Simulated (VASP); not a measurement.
# Al (Pm-3m) in VASP: a series of runs

The runs below take Al through electric field gradients, with r2SCAN, LDA.

All numbers are computed with VASP 6.6.1; they aren't measurements. Logs are shortened: lines on timing, memory, paths and dates and some standing lists are left out, and cuts for length are marked.

## (1) The cell of the first run

Symmetry: Pm-3m, No. 221, cubic system. The conventional cell has a = 2.722 Å, b = 2.722 Å, c = 2.722 Å, α = 90.00°, β = 90.00°, γ = 90.00°. Al (site symmetry m-3m) has 6 Al at 2.72 Å within 3.6 Å.

## (2) Electric field gradients, r2SCAN

POSCAR

```
Al
1.0
    2.7215709975      0.0000000000      0.0000000000
    0.0000000000      2.7215709975      0.0000000000
    0.0000000000      0.0000000000      2.7215709975
Al
1
Direct
    0.0000000000      0.0000000000      0.0000000000
```

INCAR.step1

```
SYSTEM = Al
PREC     = Accurate       ! precision mode
ENCUT    = 520            ! plane-wave cutoff, eV
ISMEAR   = -1             ! smearing method
SIGMA    = 0.05           ! smearing width, eV
LREAL    = .FALSE.        ! projectors in reciprocal space
LASPH    = .TRUE.         ! aspherical terms in the spheres
NELM     = 80             ! most SCF steps
NBANDS   = 8              ! bands
GGA      = PE             ! functional
ALGO     = Normal         ! electronic algorithm
EDIFF    = 1E-4           ! SCF threshold, eV
LWAVE    = .TRUE.         ! write WAVECAR
LCHARG   = .FALSE.        ! write CHGCAR
```

INCAR.step2

```
SYSTEM = Al
PREC     = Accurate       ! precision mode
ENCUT    = 520            ! plane-wave cutoff, eV
EDIFF    = 1E-8           ! SCF threshold, eV
ISMEAR   = -1             ! smearing method
SIGMA    = 0.05           ! smearing width, eV
LREAL    = .FALSE.        ! projectors in reciprocal space
LASPH    = .TRUE.         ! aspherical terms in the spheres
NELM     = 80             ! most SCF steps
ALGO     = Normal         ! electronic algorithm
ISIF     = 2              ! what is computed and relaxed
LWAVE    = .FALSE.        ! write WAVECAR
LCHARG   = .FALSE.        ! write CHGCAR
METAGGA  = R2SCAN         ! meta-GGA
LMIXTAU  = .TRUE.       
LEFG     = .TRUE.       
NBANDS   = 8              ! bands
ISTART   = 1
```

KPOINTS

```
regular mesh
0
G
  15 15 15
  0 0 0
```

Potentials or basis: VASP PAW PBE potentials, release 64 (Al).

Started as:

```
$ cat potpaw_PBE.64/Al/POTCAR > POTCAR
$ cp INCAR.step1 INCAR
$ mpirun -np 1 vasp_std > vasp.out
$ cp INCAR.step2 INCAR
$ mpirun -np 1 vasp_std > vasp.out
```

OUTCAR:

```text
SYSTEM = Al
   PREC = Accurate
   ENCUT = 520
   EDIFF = 1E-8
   ISMEAR = -1
   LREAL = .FALSE.
   LASPH = .TRUE.
   NELM = 80
   ISIF = 2
   METAGGA = R2SCAN
   ISTART = 1

 ion  position               nearest neighbor table
   1  0.000  0.000  0.000-

  LATTYP: Found a simple cubic cell.
 ALAT       =     2.7215709975

  Lattice vectors:

 A1 = (   2.7215709975,   0.0000000000,   0.0000000000)
 A2 = (   0.0000000000,   2.7215709975,   0.0000000000)
 A3 = (   0.0000000000,   0.0000000000,   2.7215709975)

Analysis of symmetry for initial positions (statically):
=====================================================================
 Subroutine PRICEL returns:
 Original cell was already a primitive cell.

 Routine SETGRP: Setting up the symmetry group for a
 simple cubic supercell.

 Subroutine GETGRP returns: Found 48 space group operations
 (whereof 48 operations were pure point group operations)
 out of a pool of 48 trial point group operations.

The static configuration has the point symmetry O_h .

Analysis of symmetry for dynamics (positions and initial velocities):
=====================================================================
 Subroutine PRICEL returns:
 Original cell was already a primitive cell.

 Routine SETGRP: Setting up the symmetry group for a
 simple cubic supercell.

 Subroutine GETGRP returns: Found 48 space group operations
 (whereof 48 operations were pure point group operations)
 out of a pool of 48 trial point group operations.

The dynamic configuration has the point symmetry O_h .

 Subroutine INISYM returns: Found 48 space group operations
 (whereof 48 operations are pure point group operations),
 and found     1 'primitive' translations

----------------------------------------------------------------------------------------

                                     Primitive cell

  volume of cell :      20.1585

  direct lattice vectors                    reciprocal lattice vectors
     2.721570998  0.000000000  0.000000000     0.367434839  0.000000000  0.000000000
     0.000000000  2.721570998  0.000000000     0.000000000  0.367434839  0.000000000
     0.000000000  0.000000000  2.721570998     0.000000000  0.000000000  0.367434839

  length of vectors
     2.721570998  2.721570998  2.721570998     0.367434839  0.367434839  0.367434839

  position of ions in fractional coordinates (direct lattice)
     0.000000000  0.000000000  0.000000000

  ion indices of the primitive-cell ions
   primitive index   ion index
                 1           1

----------------------------------------------------------------------------------------

 KPOINTS: regular mesh

Automatic generation of k-mesh.
 Grid dimensions read from file:
 generate k-points for:   15   15   15

 Generating k-lattice:

  Cartesian coordinates                     Fractional coordinates (reciprocal lattice)
     0.024495656  0.000000000  0.000000000     0.066666667  0.000000000  0.000000000
     0.000000000  0.024495656  0.000000000     0.000000000  0.066666667  0.000000000
     0.000000000  0.000000000  0.024495656     0.000000000  0.000000000  0.066666667

  Length of vectors
     0.024495656  0.024495656  0.024495656

  Shift w.r.t. Gamma in fractional coordinates (k-lattice)
     0.000000000  0.000000000  0.000000000

 Subroutine IBZKPT returns following result:
 ===========================================

 Found    120 irreducible k-points:

 Following reciprocal coordinates:
            Coordinates               Weight
  0.000000  0.000000  0.000000      1.000000
  0.066667  0.000000  0.000000      6.000000
  0.133333  0.000000  0.000000      6.000000
  0.200000  0.000000  0.000000      6.000000
  0.266667  0.000000  0.000000      6.000000
  0.333333  0.000000  0.000000      6.000000
[... 16 lines left out ...]
  0.266667  0.200000  0.000000     24.000000
  0.333333  0.200000  0.000000     24.000000
 [... further k-points ...]
   k-points           NKPTS =    120   k-points in BZ     NKDIM =    120   number of bands    NBANDS=      8
   number of dos      NEDOS =    301   number of ions     NIONS =      1
   total plane-waves  NPLWV =   8000
   dimension x,y,z NGX =    20 NGY =   20 NGZ =   20
   dimension x,y,z NGXF=    40 NGYF=   40 NGZF=   40
   ions per type =               1
   NGX,Y,Z   is equivalent  to a cutoff of  12.22, 12.22, 12.22 a.u.
   NGXF,Y,Z  is equivalent  to a cutoff of  24.43, 24.43, 24.43 a.u.
 SYSTEM =  Al
   PREC   = accura    normal or accurate (medium, high low for compatibility)
   ISTART =      1    job   : 0-new  1-cont  2-samecut
   ICHARG =      0    charge: 1-file 2-atom 10-const
   ISPIN  =      1    spin polarized calculation?
   LNONCOLLINEAR =      F non collinear calculations
   LSORBIT =      F    spin-orbit coupling
   LASPH  =      T    aspherical Exc in radial PAW
   ENCUT  =  520.0 eV  38.22 Ry    6.18 a.u.   5.06  5.06  5.06*2*pi/ulx,y,z
   NELM   =     80;   NELMIN=  2; NELMDL=  0     # of ELM steps
   EDIFF  = 0.1E-07   stopping-criterion for ELM
   LREAL  =      F    real-space projection
   EDIFFG = 0.1E-06   stopping-criterion for IOM
   NSW    =      0    number of steps for IOM
   IBRION =     -1    ionic relax: 0-MD 1-quasi-New 2-CG
   NFREE  =      0    steps in history (QN), initial steepest desc. (CG)
   ISIF   =      2    stress and relaxation
   ISYM   =      2    0-nonsym 1-usesym 2-fastsym
   POTIM  = 0.5000    time-step for ionic-motion
   TEBEG  =    0.0;   TEEND  =   0.0 temperature during run
   PSTRESS=    0.0 pullay stress
   NELECT =       3.0000    total number of electrons
   NUPDOWN=      -1.0000    fix difference up-down
   EMIN   =  10.00;   EMAX   =-10.00  energy-range for DOS
   EFERMI =   0.00;   METHOD = LEGACY
   ISMEAR =    -1;   SIGMA  =   0.05  broadening in eV -4-tet -1-fermi 0-gaus
   EFERMI_NEDOS =   21; number of points for ismear=-14 and -15
   IALGO  =     38    algorithm
   IMIX   =      4    mixing-type and parameters
     AMIX     =   0.40;   BMIX     =  1.00
     AMIX_MAG =   1.60;   BMIX_MAG =  1.00
  volume/ion in A,a.u.               =      20.16       136.04
  Fermi-wavevector in a.u.,A,eV,Ry     =   0.867552  1.639436 10.240380  0.752647
  Thomas-Fermi vector in A             =   1.986103
   LORBIT       =      0    0 simple, 1 ext, 2 COOP (PROOUT), +10 PAW based schemes
   METAGGA = R2SCAN    functional components
   LHFCALC =     F    Hartree Fock is set to
   AEXX    =    0.0000 exact exchange contribution
   IVDW    =     0    specifies the selected vdW correction
   LEPSILON=     F    determine dielectric tensor
   LRPA    =     F    only Hartree local field effects (RPA)
 non-spin polarized calculation
  energy-cutoff  :      520.00
  volume of cell :       20.16
 maximum number of plane-waves:       554
   NGX = 11   NGY = 11   NGZ = 11

 number of electron       3.0000000 magnetization

 Free energy of the ion-electron system (eV)
  ---------------------------------------------------
  ext. energy  EPLUGINS =         0.00000000
  ---------------------------------------------------
  free energy    TOTEN  =        -6.28354407 eV

  energy without entropy =       -6.28103484  energy(sigma->0) =       -6.28228946

 E-fermi :   5.6032     XC(G=0):  -9.9994

 val. band max:        5.5560592257   @ k =   0.4667   0.4667   0.2667
 cond. band min:       5.6893109905   @ k =   0.4000   0.2667   0.2667
 fundamental gap:      0.1332517648
 Fermi energy:         5.6032055541

 k-point     1 :       0.0000    0.0000    0.0000
  band No.  band energies     occupation
      1      -4.4931      2.00000
      2      14.0452      0.00000
      3      14.0452      0.00000
      4      15.4178      0.00000
      5      15.4178      0.00000
      6      15.4178      0.00000
      7      22.7398      0.00000
      8      31.0275      0.00000

 k-point     2 :       0.0667    0.0000    0.0000
  band No.  band energies     occupation
      1      -4.3995      2.00000
      2      12.5145      0.00000
      3      14.1244      0.00000
      4      15.4966      0.00000
      5      15.4966      0.00000
      6      16.7936      0.00000
      7      23.1010      0.00000
      8      30.2735      0.00000

 k-point     3 :       0.1333    0.0000    0.0000
  band No.  band energies     occupation
      1      -4.1191      2.00000
      2      10.4490      0.00000
      3      14.3589      0.00000
      4      15.7327      0.00000
      5      15.7327      0.00000
      6      18.3613      0.00000
      7      24.2001      0.00000
      8      28.6773      0.00000
[... 210 lines left out ...]
 k-point    23 :       0.2667    0.2000    0.0000
  band No.  band energies     occupation
      1      -2.1728      2.00000
      2       7.0995      0.00000
      3      10.1313      0.00000
      4      17.3697      0.00000
      5      17.9017      0.00000
      6      20.6808      0.00000
      7      25.2173      0.00000
      8      25.6512      0.00000

 k-point    24 :       0.3333    0.2000    0.0000
  band No.  band energies     occupation
      1      -1.3520      2.00000
      2       5.3980      1.96753
      3      10.7631      0.00000
      4      17.0984      0.00000
      5      18.0583      0.00000
      6      20.5322      0.00000
      7      24.1305      0.00000
      8      25.6935      0.00000

 [... further k-points ...]
[... 5 lines left out ...]
  --------------------------------------------------------------------------------------
  -------------------------------------------------------------------------------------
  Total       -0.1300863     -0.1300863     -0.1300863     -0.0000000      0.0000000     -0.0000000
  in kB      -10.3391064    -10.3391064    -10.3391064     -0.0000000      0.0000000     -0.0000000
  external PRESSURE =     -10.3391064 kB  Pullay stress =       0.0000000 kB

 VOLUME and BASIS-vectors are now :
 -----------------------------------------------------------------------------
  energy-cutoff  :      520.00
  volume of cell :       20.16
      direct lattice vectors                 reciprocal lattice vectors
     2.721570998  0.000000000  0.000000000     0.367434839  0.000000000  0.000000000
     0.000000000  2.721570998  0.000000000     0.000000000  0.367434839  0.000000000
     0.000000000  0.000000000  2.721570998     0.000000000  0.000000000  0.367434839

 POSITION                                       TOTAL-FORCE (eV/Angst)
 -----------------------------------------------------------------------------------
      0.00000      0.00000      0.00000         0.000000      0.000000      0.000000
 -----------------------------------------------------------------------------------
    total drift:                               -0.000000      0.000000     -0.000000

  FREE ENERGIE OF THE ION-ELECTRON SYSTEM (eV)
  ---------------------------------------------------
  free  energy   TOTEN  =        -6.2835440727 eV

  energy  without entropy=       -6.2810348405  energy(sigma->0) =       -6.28228946

 Electric field gradients (V/A^2)
---------------------------------------------------------------------
 ion       V_xx      V_yy      V_zz      V_xy      V_xz      V_yz
---------------------------------------------------------------------
   1       0.000     0.000     0.000     0.000     0.000    -0.000
---------------------------------------------------------------------

 Electric field gradients after diagonalization (V/A^2)
 (convention: |V_zz| > |V_xx| > |V_yy|)
----------------------------------------------------------------------
 ion       V_xx      V_yy      V_zz     asymmetry (V_yy - V_xx)/ V_zz
----------------------------------------------------------------------
   1       0.000     0.000     0.000      -0.723
----------------------------------------------------------------------

           NMR quadrupolar parameters

 Cq : quadrupolar parameter    Cq=e*Q*V_zz/h
 eta: asymmetry parameters     (V_yy - V_xx)/ V_zz
 Q  : nuclear electric quadrupole moment in mb (millibarn)
----------------------------------------------------------------------
 ion       Cq(MHz)       eta       Q (mb)
----------------------------------------------------------------------
   1       0.000      -0.723       1.000
----------------------------------------------------------------------
```

Run time: 66 s. Hardware: 1 thread of AMD EPYC 7R43 (Zen 3), shared host; peak memory 0.09 GiB.

Results:

- Free energy: -6.2835 eV
- Pressure: -1.0 GPa

Levels at points of the mesh, in eV from the Fermi level:
```csv
k point,band 1,band 2,band 3,band 4
"(0.00, 0.00, 0.00)",-10.10,8.44,8.44,9.81
```

Caveat: without QUAD_EFG the Cq values of the log hold for a quadrupole moment of 1 mb, not for the nuclei; the PAW data sets were made with another functional, which shifts forces and pressure a little.

## (3) Electric field gradients, LDA (functional lda, volume scaled by 0.96)

INCAR

```
SYSTEM = Al
PREC = Accurate
ENCUT = 400
EDIFF = 1E-8
ISMEAR = -1
SIGMA = 0.05
LREAL = .FALSE.
LASPH = .TRUE.
NELM = 120
ALGO = Normal
ISIF = 2
LWAVE = .FALSE.
LCHARG = .FALSE.
GGA = CA
LEFG = .TRUE.
NBANDS = 8
GGA_COMPAT = .FALSE.
```

KPOINTS

```
Automatic mesh
0
G
  15 15 15
  0 0 0
```

POSCAR

```
Al
1.0
    2.6847885020      0.0000000000      0.0000000000
    0.0000000000      2.6847885020      0.0000000000
    0.0000000000      0.0000000000      2.6847885020
Al
1
Direct
    0.0000000000      0.0000000000      0.0000000000
```

Potentials or basis: VASP PAW LDA potentials, release 64 (Al).

Started as:

```
$ cat potpaw_LDA.64/Al/POTCAR > POTCAR
$ mpirun -np 1 vasp_std > vasp.out
```

OUTCAR:

```text
SYSTEM = Al
   PREC = Accurate
   ENCUT = 400
   EDIFF = 1E-8
   ISMEAR = -1
   LREAL = .FALSE.
   LASPH = .TRUE.
   NELM = 120
   ISIF = 2
   GGA = CA

 ion  position               nearest neighbor table
   1  0.000  0.000  0.000-

  LATTYP: Found a simple cubic cell.
 ALAT       =     2.6847885020

  Lattice vectors:

 A1 = (   2.6847885020,   0.0000000000,   0.0000000000)
 A2 = (   0.0000000000,   2.6847885020,   0.0000000000)
 A3 = (   0.0000000000,   0.0000000000,   2.6847885020)

[... 468 lines left out ...]
    total drift:                                0.000000      0.000000      0.000000

  FREE ENERGIE OF THE ION-ELECTRON SYSTEM (eV)
  ---------------------------------------------------
  free  energy   TOTEN  =        -3.8086136204 eV

  energy  without entropy=       -3.8058826962  energy(sigma->0) =       -3.80724816

 Electric field gradients (V/A^2)
---------------------------------------------------------------------
 ion       V_xx      V_yy      V_zz      V_xy      V_xz      V_yz
---------------------------------------------------------------------
   1       0.000    -0.000     0.000     0.000    -0.000     0.000
---------------------------------------------------------------------

 Electric field gradients after diagonalization (V/A^2)
 (convention: |V_zz| > |V_xx| > |V_yy|)
----------------------------------------------------------------------
 ion       V_xx      V_yy      V_zz     asymmetry (V_yy - V_xx)/ V_zz
----------------------------------------------------------------------
   1       0.000    -0.000     0.000      -0.485
----------------------------------------------------------------------

           NMR quadrupolar parameters

 Cq : quadrupolar parameter    Cq=e*Q*V_zz/h
 eta: asymmetry parameters     (V_yy - V_xx)/ V_zz
 Q  : nuclear electric quadrupole moment in mb (millibarn)
----------------------------------------------------------------------
 ion       Cq(MHz)       eta       Q (mb)
----------------------------------------------------------------------
   1       0.000      -0.485       1.000
----------------------------------------------------------------------
```

stdout:

```text
POSCAR found type information on POSCAR Al
 POSCAR found :  1 types and       1 ions
 scaLAPACK will be used
 LDA part: xc-table for (Slater(with rela. corr.)+CA(PZ))
 , standard interpolation
 POSCAR, INCAR and KPOINTS ok, starting setup
 FFT: planning ... GRIDC
 FFT: planning ... GRID_SOFT
 FFT: planning ... GRID
 WAVECAR not read
 entering main loop
ion   1
```

Wall time 13 s (1 thread of Intel Xeon 8259CL, shared host); peak memory 0.11 GiB.

Results:

- Free energy: -3.8086 eV
- Pressure: -0.1 GPa

Caveat: without QUAD_EFG the Cq values of the log hold for a quadrupole moment of 1 mb, not for the nuclei.
